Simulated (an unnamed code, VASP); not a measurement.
# Two plane-wave programs on BN

```xyz
4
Lattice="2.4468 0.0000 0.0000 -1.2234 2.1190 0.0000 0.0000 0.0000 6.2346" Properties=species:S:1:pos:R:3 pbc="T T T"
B     0.0000    1.4126    1.5587
B     1.2234    0.7063    4.6760
N     0.0000    1.4126    4.6760
N     1.2234    0.7063    1.5587
```

Alike in both runs: task single point; functional LDA; k mesh 12 × 12 × 4; occupations gaussian, width 0.05 eV; no spin polarisation.

```csv
,VASP,unnamed code
version,VASP 6.6.1,unnamed code
potentials or method,"VASP PAW LDA potentials, release 64 (B, N), cutoff 520 eV","scalar-relativistic, plane waves, PAW"
valence electrons in the cell,16,16
```

|  | VASP | unnamed code | unnamed code less VASP |
| --- | --- | --- | --- |
| gap on the k mesh at the Fermi level (eV) | 4.04 | 4.05 | +0.013 |
| least direct gap on the mesh (eV) | 4.44 | 4.46 | +0.013 |
| pressure (GPa) | 15.6 | 15.0 | -0.67 |
| traceless stress, the component that is largest in VASP (GPa) | -14.20 | -13.33 | +0.876 |

LDA's correlation is that of Perdew and Zunger in VASP and of Perdew and Wang (1992) in the unnamed code.

How long it took:

|  | VASP | unnamed code |
| --- | --- | --- |
| wall time | not given | 1.3 s |
| run on | 1 core | 1 thread |
| processor | Intel Xeon 6975P-C (Granite Rapids) | Intel Xeon 6975P-C (Granite Rapids) |
| launch command | `mpirun -np 1 vasp_std > vasp.out` | `dft run input.yaml --threads 1 --pin off --max-ram 2048MiB --backend cpu --events-out ev --progress --plain --runs-dir out` |

Each time is that of a single run on a shared host, so it is rough. A time includes anything else that the run computed. The unnamed code was a development build. These times show the scale of the cost.
